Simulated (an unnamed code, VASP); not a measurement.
# YSe: VASP beside the unnamed code

Contents of INCAR:

```
SYSTEM = YSe
PREC = Accurate ; ENCUT = 520
EDIFF = 1E-7 ; ISMEAR = 0
SIGMA = 0.15 ; LREAL = .FALSE.
LASPH = .TRUE. ; NELM = 100
ALGO = Fast ; ISIF = 2
LWAVE = .FALSE. ; LCHARG = .FALSE.
NBANDS = 16
```

KPOINTS

```
regular mesh
0
G
  14 14 14
  0 0 0
```

POSCAR

```
YSe
1.0
    0.0000000000      2.8318750000      2.8318750000
    2.8750000000     -0.0431250000      2.8750000000
    2.8750000000      2.8750000000     -0.0431250000
Y Se
1 1
Direct
    0.0000000000      0.0000000000      0.0000000000
    0.5000000000      0.5000000000      0.5000000000
```

Input for the unnamed code:

```yaml
crystal:
  lattice:
    - [0.0, 2.831875, 2.831875]
    - [2.875, -0.043125, 2.875]
    - [2.875, 2.875, -0.043125]
  atoms:
    - { symbol: "Y", position: [0.0, 0.0, 0.0] }
    - { symbol: Se, position: [0.5, 0.5, 0.5] }
basis:
  ecutwfc: 420
kpoints:
  mp_grid: { grid: [14, 14, 14] }
hamiltonian:
  xc: lda
scf:
  occupations: { method: gaussian, width: 0.15 }
output:
  forces: true
  stress: true
  eigenvalues: true
```

Change from the starting cell: strain -0.0300 x Voigt [0, 0, 0, 1, 0, 0], atoms carried along.

Alike in both runs: task single point; functional LDA; k mesh 14 × 14 × 14; occupations gaussian, width 0.15 eV; no spin polarisation.

|  | VASP | unnamed code |
| --- | --- | --- |
| version | VASP 6.6.1 | unnamed code |
| potentials or method | VASP PAW LDA potentials, release 64 (Y_sv, Se) | scalar-relativistic, plane waves, PAW |
| plane-wave cutoff (eV) | 520 | 420 |
| valence electrons in the cell | 17 | 27 |

```tsv
	VASP	unnamed code	unnamed code less VASP
gap on the k mesh at the Fermi level (eV)	none	none	-
pressure (GPa)	-4.5	-4.6	-0.14
traceless stress, the component that is largest in VASP (GPa)	0.43	0.43	-0.002
```

LDA's correlation is that of Perdew and Zunger in VASP and of Perdew and Wang (1992) in the unnamed code. A gap of «none» marks a metal or a gap that the smearing closes. VASP's potentials hold 17 valence electrons a cell and the unnamed code's 27, so a difference there can come from the potentials and not from the codes.
